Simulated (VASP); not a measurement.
# Lu (P6_3/mmc) in VASP: a series of runs

Runs on Lu. Level: PBE. Tasks: single point.

All numbers are computed with VASP 6.6.1; they aren't measurements. Logs are shortened: lines on timing, memory, paths and dates and some standing lists are left out, and cuts for length are marked.

### Step 1. The cell of the first run

The structure is hexagonal, space group P6_3/mmc (No. 194). Conventional cell: a = 2.963 Å, b = 2.963 Å, c = 4.803 Å, α = 90.00°, β = 90.00°, γ = 120.00°. Lu (site symmetry -6m2) has 12 Lu at 2.95 to 2.96 Å within 3.9 Å.

### Step 2. Single point, PBE

Input file INCAR:

```
  PREC = Accurate
  ENCUT = 520
  EDIFF = 1E-6
  ISMEAR = 1
  SIGMA = 0.1
  LREAL = F
  LASPH = T
  NELM = 60
  ALGO = Normal
  ISIF = 2
  LWAVE = F
  LCHARG = T
  GGA = PE
  LELF = T
  LVHAR = T
  NBANDS = 32
```

Input file KPOINTS:

```
regular mesh
0
Gamma
  8 8 5
```

Input file POSCAR:

```
Lu
1.0
    2.9627826342      0.0000000000      0.0000000000
   -1.4813913171      2.5658450271      0.0000000000
    0.0000000000      0.0000000000      4.8025508716
Lu
2
Direct
    0.3333333333      0.6666666667      0.2500000000
    0.6666666667      0.3333333333      0.7500000000
```

Potentials or basis: VASP PAW PBE potentials, release 64 (Lu).

Command:

```
> cat potpaw_PBE.64/Lu/POTCAR > POTCAR
> mpirun -np 1 vasp_std > vasp.out
```

OUTCAR:

```text
PREC = Accurate
   ENCUT = 520
   EDIFF = 1E-6
   ISMEAR = 1
   LREAL = F
   LASPH = T
   NELM = 60
   ISIF = 2
   GGA = PE

 ion  position               nearest neighbor table
   1  0.333  0.667  0.250-   2 2.95   2 2.95   2 2.95   2 2.95   2 2.95   2 2.95
   2  0.667  0.333  0.750-   1 2.95   1 2.95   1 2.95   1 2.95   1 2.95   1 2.95

  LATTYP: Found a hexagonal cell.
 ALAT       =     2.9627826342
 C/A-ratio  =     1.6209595723

  Lattice vectors:

 A1 = (   2.9627826342,   0.0000000000,   0.0000000000)
 A2 = (  -1.4813913171,   2.5658450271,   0.0000000000)
 A3 = (   0.0000000000,   0.0000000000,   4.8025508716)

Analysis of symmetry for initial positions (statically):
=====================================================================
 Subroutine PRICEL returns:
 Original cell was already a primitive cell.

 Routine SETGRP: Setting up the symmetry group for a
 hexagonal supercell.

 Subroutine GETGRP returns: Found 24 space group operations
 (whereof 12 operations were pure point group operations)
 out of a pool of 24 trial point group operations.

The static configuration has the point symmetry D_3d.
 The point group associated with its full space group is D_6h.

Analysis of symmetry for dynamics (positions and initial velocities):
=====================================================================
 Subroutine PRICEL returns:
 Original cell was already a primitive cell.

 Routine SETGRP: Setting up the symmetry group for a
 hexagonal supercell.

 Subroutine GETGRP returns: Found 24 space group operations
 (whereof 12 operations were pure point group operations)
 out of a pool of 24 trial point group operations.

The dynamic configuration has the point symmetry D_3d.
 The point group associated with its full space group is D_6h.

 Subroutine INISYM returns: Found 24 space group operations
 (whereof 12 operations are pure point group operations),
 and found     1 'primitive' translations

----------------------------------------------------------------------------------------

                                     Primitive cell

  volume of cell :      36.5092

  direct lattice vectors                    reciprocal lattice vectors
     2.962782634  0.000000000  0.000000000     0.337520542  0.194867576  0.000000000
[... 80 lines left out ...]
   ISPIN  =      1    spin polarized calculation?
   LNONCOLLINEAR =      F non collinear calculations
   LSORBIT =      F    spin-orbit coupling
   LASPH  =      T    aspherical Exc in radial PAW
   ENCUT  =  520.0 eV  38.22 Ry    6.18 a.u.   5.51  5.51  8.93*2*pi/ulx,y,z
   NELM   =     60;   NELMIN=  2; NELMDL= -5     # of ELM steps
   EDIFF  = 0.1E-05   stopping-criterion for ELM
   LREAL  =      F    real-space projection
   EDIFFG = 0.1E-04   stopping-criterion for IOM
   NSW    =      0    number of steps for IOM
   IBRION =     -1    ionic relax: 0-MD 1-quasi-New 2-CG
   NFREE  =      0    steps in history (QN), initial steepest desc. (CG)
   ISIF   =      2    stress and relaxation
   ISYM   =      2    0-nonsym 1-usesym 2-fastsym
   POTIM  = 0.5000    time-step for ionic-motion
   TEBEG  =    0.0;   TEEND  =   0.0 temperature during run
   PSTRESS=    0.0 pullay stress
   NELECT =      50.0000    total number of electrons
   NUPDOWN=      -1.0000    fix difference up-down
   EMIN   =  10.00;   EMAX   =-10.00  energy-range for DOS
   EFERMI =   0.00;   METHOD = LEGACY
   ISMEAR =     1;   SIGMA  =   0.10  broadening in eV -4-tet -1-fermi 0-gaus
   EFERMI_NEDOS =   21; number of points for ismear=-14 and -15
   IALGO  =     38    algorithm
   IMIX   =      4    mixing-type and parameters
     AMIX     =   0.40;   BMIX     =  1.00
     AMIX_MAG =   1.60;   BMIX_MAG =  1.00
  volume/ion in A,a.u.               =      18.25       123.19
  Fermi-wavevector in a.u.,A,eV,Ry     =   1.818015  3.435550 44.969679  3.305178
  Thomas-Fermi vector in A             =   2.875098
   LORBIT       =      0    0 simple, 1 ext, 2 COOP (PROOUT), +10 PAW based schemes
   GGA     = PE    functional components
   LHFCALC =     F    Hartree Fock is set to
   AEXX    =    0.0000 exact exchange contribution
   IVDW    =     0    specifies the selected vdW correction
   LEPSILON=     F    determine dielectric tensor
   LRPA    =     F    only Hartree local field effects (RPA)
 non-spin polarized calculation
 Methfessel and Paxton  Order N= 1 SIGMA  =   0.10
  energy-cutoff  :      520.00
  volume of cell :       36.51
 maximum number of plane-waves:      1014
 NGX is ok and might be reduce to    24

 number of electron      49.9999986 magnetization

 Free energy of the ion-electron system (eV)
  ---------------------------------------------------
  ext. energy  EPLUGINS =         0.00000000
  ---------------------------------------------------
  free energy    TOTEN  =        -6.76962216 eV

  energy without entropy =       -6.76982788  energy(sigma->0) =       -6.76969073

 E-fermi :   4.2872     XC(G=0): -13.1759

 val. band max:        4.2504593484   @ k =   0.5000   0.0000   0.2000
 cond. band min:       4.3333461524   @ k =   0.2500   0.2500   0.2000
 fundamental gap:      0.0828868040
 Fermi energy:         4.2872159861

 k-point     1 :       0.0000    0.0000    0.0000
  band No.  band energies     occupation
      1     -51.3103      2.00000
      2     -51.0787      2.00000
      3     -23.1275      2.00000
      4     -21.3236      2.00000
      5     -21.3236      2.00000
      6     -21.0545      2.00000
[... 829 lines left out ...]
     31      12.0479      0.00000
     32      12.7718      0.00000

 [... further k-points ...]

------------------------ aborting loop because EDIFF is reached ----------------------------------------

  FORCE on cell =-STRESS in cart. coord.  units (eV):
  Direction    XX          YY          ZZ          XY          YZ          ZX
  --------------------------------------------------------------------------------------
  -------------------------------------------------------------------------------------
  Total       10.4320909     10.4320909     10.4194892      0.0000000      0.0000000      0.0000000
  in kB      457.8041836    457.8041836    457.2511686      0.0000000      0.0000000      0.0000000
  external PRESSURE =     457.6198453 kB  Pullay stress =       0.0000000 kB

 VOLUME and BASIS-vectors are now :
 -----------------------------------------------------------------------------
  energy-cutoff  :      520.00
  volume of cell :       36.51
      direct lattice vectors                 reciprocal lattice vectors
     2.962782634  0.000000000  0.000000000     0.337520542  0.194867576  0.000000000
    -1.481391317  2.565845027  0.000000000     0.000000000  0.389735151  0.000000000
     0.000000000  0.000000000  4.802550872     0.000000000  0.000000000  0.208222677

 POSITION                                       TOTAL-FORCE (eV/Angst)
 -----------------------------------------------------------------------------------
     -0.00000      1.71056      1.20064         0.000000     -0.000000      0.000000
      1.48139      0.85528      3.60191        -0.000000      0.000000      0.000000
 -----------------------------------------------------------------------------------
    total drift:                               -0.000000      0.000000     -0.000000

  FREE ENERGIE OF THE ION-ELECTRON SYSTEM (eV)
  ---------------------------------------------------
  free  energy   TOTEN  =        -6.7696221603 eV

  energy  without entropy=       -6.7698278759  energy(sigma->0) =       -6.76969073
```

stdout:

```text
POSCAR found type information on POSCAR Lu
 POSCAR found :  1 types and       2 ions
 scaLAPACK will be used
 LDA part: xc-table for (Slater+PW92), standard interpolation
 POSCAR, INCAR and KPOINTS ok, starting setup
 FFT: planning ... GRIDC
 FFT: planning ... GRID_SOFT
 FFT: planning ... GRID
 WAVECAR not read
 entering main loop
```

It took 25 s on 1 thread of Intel Xeon Platinum 8488C (Sapphire Rapids), shared host; peak memory 0.18 GiB.

Results:

```
Free energy            : -6.7696 eV
Pressure               : 45.8 GPa
Band gap on the k mesh : zero (bands 25 and 26 overlap by 2.91 eV)
```

Caveat: the cell stands under pressure; spin-orbit coupling is left out, which moves the levels of the heavy elements.

### Step 3. Single point, PBE

This run uses another cell than the first one, of 29.16 Å³/atom.

Input file INCAR:

```
SYSTEM = Lu
ALGO = Normal
EDIFF = 1E-6
ENCUT = 520
GGA = PE
ISIF = 2
ISMEAR = 1
LASPH = .TRUE.
LCHARG = .FALSE.
LREAL = .FALSE.
LWAVE = .FALSE.
NBANDS = 32
NELM = 80
PREC = Accurate
SIGMA = 0.1
```

Input file KPOINTS:

```
k-points
0
G
  8 8 5
  0 0 0
```

Input file POSCAR:

```
Lu
1.0
    3.5055747592      0.0000000000      0.0000000000
   -1.7527873796      3.0359167964      0.0000000000
    0.0000000000      0.0000000000      5.4799304844
Lu
2
Direct
    0.3333333333      0.6666666667      0.2500000000
    0.6666666667      0.3333333333      0.7500000000
```

Potentials or basis: VASP PAW PBE potentials, release 64 (Lu).

Command:

```
> cat potpaw_PBE.64/Lu/POTCAR > POTCAR
> mpirun -np 1 vasp_std > vasp.out
```

Wall time 88 s (1 thread of Intel Xeon Platinum 8259CL at 2.50GHz (Skylake/Cascade Lake), shared host); peak memory 0.2 GiB.

Results (log left out):

* Free energy: -9.0291 eV
* Pressure: 0.4 GPa
* Band gap on the k mesh: zero (bands 25 and 26 overlap by 1.53 eV)

Stress tensor (GPa, compression positive):
```
0.36 0.00 0.00
0.00 0.36 0.00
0.00 0.00 0.49
```

Levels at points of the mesh, in eV from the Fermi level:
```csv
k point,band 23,band 24,band 25,band 26,band 27,band 28
"(0.00, 0.00, 0.00)",-4.86,-2.39,0.67,2.19,2.19,2.62
"(0.50, 0.00, 0.00)",-2.34,-1.38,-0.82,-0.35,1.61,1.87
```

Caveat: spin-orbit coupling is left out, which moves the levels of the heavy elements.

The gap in the log of VASP goes by the Fermi energy; the results here count the filled bands.